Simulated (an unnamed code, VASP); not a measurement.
**Sb: VASP beside the unnamed code**

```
Sb
1.0
    -1.72500    1.72500    1.72500
     1.72500   -1.72500    1.72500
     1.72500    1.72500   -1.72500
Sb
1
Cartesian
  0.0000 0.0000 0.0000
```

Alike in both runs: task relaxation of cell and atoms; functional LDA; k mesh 10 × 10 × 10; no spin polarisation.

|  | VASP | unnamed code |
| --- | --- | --- |
| version | VASP 6.6.1 | unnamed code |
| potentials or method | VASP PAW LDA potentials, release 64 (Sb), cutoff 600 eV | plane waves, PAW |
| occupations | fermi-dirac, width 0.1 eV | fermi-dirac |
| valence electrons in the cell | 5 | 15 |

```tsv
	VASP	unnamed code	unnamed code less VASP
relaxed volume (Å³/atom)	25.81	25.72	-0.092
relaxed cell length with the largest relative difference (Å)	3.225	3.221	-0.0038
```

LDA's correlation is that of Perdew and Zunger in VASP and of Perdew and Wang (1992) in the unnamed code. VASP's potentials hold 5 valence electrons a cell and the unnamed code's 15, so a difference there can come from the potentials and not from the codes.

Neither program's run includes spin-orbit coupling. Noted on VASP's run: the volume moved by over 15 %.
